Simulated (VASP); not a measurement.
Here is a VASP 6.6.1 calculation.

Contents of INCAR:

```
SYSTEM = TaTe
PREC = Accurate
ENCUT = 520
EDIFF = 1E-6
ISMEAR = 0
SIGMA = 0.05
LREAL = .FALSE.
LASPH = .TRUE.
NELM = 150
ALGO = Normal
ISIF = 2
LWAVE = .FALSE.
LCHARG = .FALSE.
ISPIN = 2
MAGMOM = 1.39 0
LORBIT = 11
LMAXMIX = 4
GGA = PE
NBANDS = 20
```

File KPOINTS:

```
Automatic mesh
0
G
  10 10 10
  0 0 0
```

POSCAR

```
TaTe
1.0
    0.0315992787      3.1599278669      3.1599278669
    3.1599278669      0.0315992787      3.1599278669
    3.1915271456      3.1915271456      0.0000000000
Ta Te
1 1
Direct
    0.0000000000      0.0000000000      0.0000000000
    0.2500000000      0.2500000000      0.2500000000
```

Potentials or basis: VASP PAW PBE potentials, release 64 (Ta_pv, Te).

Run with:

```bash
$ cat potpaw_PBE.64/Ta_pv/POTCAR potpaw_PBE.64/Te/POTCAR > POTCAR
$ mpirun -np 1 vasp_std > vasp.out
```

Estimate the net moment.

2.07 μB per cell.

What does it give for the largest force?

0.271 eV/Å.

Stress tensor (GPa, compression positive):
```
 0.04 -1.11  0.00
-1.11  0.04  0.00
 0.00  0.00  0.06
```

Time and hardware: a run of the PBE single point behind this (2 atoms in its input) needed 4.3 min on one MPI rank of Intel Xeon Platinum 8488C (Sapphire Rapids). The host was shared with other jobs, which can slow a run.
